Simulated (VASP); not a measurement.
Set up this calculation in VASP 6.6.1, as the native input.

| Property | Result |
| --- | --- |
| Task | single point |
| Functional | PBEsol |
| Potentials or basis | VASP PAW PBE potentials, release 64 (Ta_pv) |
| Cutoff | 500 eV |
| k mesh | 14 × 14 × 14 |
| Occupations | gaussian, width 0.1 eV |
| Spin | no spin polarisation |
| Dipole correction | no |
| Further INCAR settings | ALGO = Normal; EDIFF = 1e-06; NBANDS = 24 |

The structure of Ta lies in POSCAR:

```
Ta
1.0
    3.2793373643      0.0000000000      0.0000000000
    0.0000000000      3.2793373643      0.0000000000
   -1.6396686822     -1.6396686822      4.9295143660
Ta
3
Direct
    0.0000000000      0.0000000000      0.0000000000
    0.3333333333      0.3333333333      0.6666666667
    0.6666666667      0.6666666667      0.3333333333
```

One way to write it, as run:

INCAR

```
PREC = Accurate
ENCUT = 500
EDIFF = 1E-6
ISMEAR = 0
SIGMA = 0.1
LREAL = F
LASPH = T
NELM = 120
ALGO = Normal
ISIF = 2
LWAVE = F
LCHARG = F
GGA = PS
NBANDS = 24
GGA_COMPAT = F
```

KPOINTS

```
regular mesh
0
Gamma
  14 14 14
```

Potentials or basis: VASP PAW PBE potentials, release 64 (Ta_pv).

Launch:

```console
$ cat potpaw_PBE.64/Ta_pv/POTCAR > POTCAR
$ mpirun -np 1 vasp_std > vasp.out
```

Results of the run:

```
Pressure               : 0.2 GPa
Band gap on the k mesh : zero (an odd number of electrons rules out a gap without spin polarisation)
```

Caveat: the PAW data sets were made with another functional, which shifts forces and pressure a little; spin-orbit coupling is left out, which moves the levels of the heavy elements.

Wall time 4.8 min on 1 thread of Oxide Virtual Turin-like Processor, on a shared host, peak memory 0.29 GiB.
